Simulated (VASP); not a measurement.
**B15N16 (a cell with a defect): single point with r2SCAN**

B15N16 (a cell with a defect):

```
B N
1.0
    -3.62411    3.62411   -3.62411
     3.62411    3.62411    3.62411
     3.62411   -3.62411   -3.62411
B N
15 16
Direct
  0.23966 0.23957 0.49247
  0.99868 0.25153 0.75757
  0.99868 0.49859 0.49855
  0.99868 0.75761 0.25149
  0.25162 0.99859 0.75757
  0.23966 0.49252 0.23953
  0.25163 0.75760 0.99854
  0.49868 0.99859 0.49855
  0.49261 0.23957 0.23953
  0.49868 0.49859 0.99855
  0.50474 0.74563 0.74559
  0.75769 0.99859 0.25149
  0.75769 0.25153 0.99854
  0.74572 0.50465 0.74560
  0.74573 0.74564 0.50462
  0.99868 0.99859 0.27319
  0.99868 0.27323 0.99855
  0.99868 0.50182 0.74578
  0.99868 0.74582 0.50178
  0.27332 0.99859 0.99855
  0.25144 0.25135 0.75455
  0.24268 0.49536 0.49532
  0.25144 0.75459 0.25131
  0.50191 0.99859 0.74578
  0.49545 0.24260 0.49532
  0.49545 0.49536 0.24256
  0.50190 0.74582 0.99854
  0.74591 0.99859 0.50178
  0.75468 0.25136 0.25132
  0.74590 0.50181 0.99854
  0.72405 0.72396 0.72392
```

```
Program                : VASP 6.6.1
Task                   : single point
Functional             : r2SCAN
Potentials or basis    : VASP PAW PBE potentials, release 64 (B, N)
Cutoff                 : 580 eV
k mesh                 : 1 × 1 × 1, shifted
Occupations            : fermi-dirac, width 0.01 eV
Spin                   : no spin polarisation
Dipole correction      : no
Charge                 : -3
Further INCAR settings : LREAL = Auto; ALGO = Normal; EDIFF = 1e-06; NBANDS = 84; NELECT = 128.0
```

```yaml
Largest_force: 0.097 eV/Å
```

Forces in eV/Å, atoms in the order of the input:
```
B   -0.055 -0.038  0.055
B    0.037 -0.052 -0.052
B   -0.003 -0.003  0.003
B    0.037  0.052  0.051
B    0.052 -0.052 -0.037
B   -0.055 -0.055  0.038
B    0.054  0.037  0.053
B   -0.003 -0.003  0.003
B   -0.038 -0.055  0.055
B   -0.003 -0.003  0.003
B   -0.035  0.055 -0.055
B   -0.051  0.052 -0.037
B   -0.053  0.037 -0.054
B    0.055  0.055  0.035
B    0.054 -0.035 -0.054
N    0.056 -0.055 -0.056
N    0.056  0.056  0.055
N   -0.014 -0.005 -0.005
N   -0.014  0.005  0.004
N   -0.055  0.056 -0.056
N   -0.004  0.016  0.004
N    0.016  0.004 -0.004
N   -0.004 -0.004 -0.016
N    0.005 -0.005  0.014
N    0.004  0.004 -0.016
N    0.004  0.016 -0.004
N    0.005 -0.013  0.003
N   -0.004  0.005  0.014
N    0.016 -0.004  0.004
N   -0.003 -0.013 -0.005
N   -0.056 -0.056  0.056
```

Levels at points of the mesh, in eV from the Fermi level:
| k point | band 61 | band 62 | band 63 | band 64 | band 65 | band 66 | band 67 | band 68 |
| --- | --- | --- | --- | --- | --- | --- | --- | --- |
| (0.25, 0.25, 0.25) | -2.65 | -0.30 | -0.30 | -0.30 | 6.48 | 6.48 | 6.48 | 6.67 |

Run time: 4.7 min on 1 thread of Intel Xeon 8481C (shared host), peak memory 0.39 GiB.

Caveat: the k points lie up to 1.23 Å⁻¹ apart, too coarse for converged energies, forces and pressures; the cell carries a net charge on a neutralising background, which shifts energy and pressure; the cell is charged against a uniform background, so pressure and absolute levels hang on convention; the PAW data sets were made with another functional, which shifts forces and pressure a little.
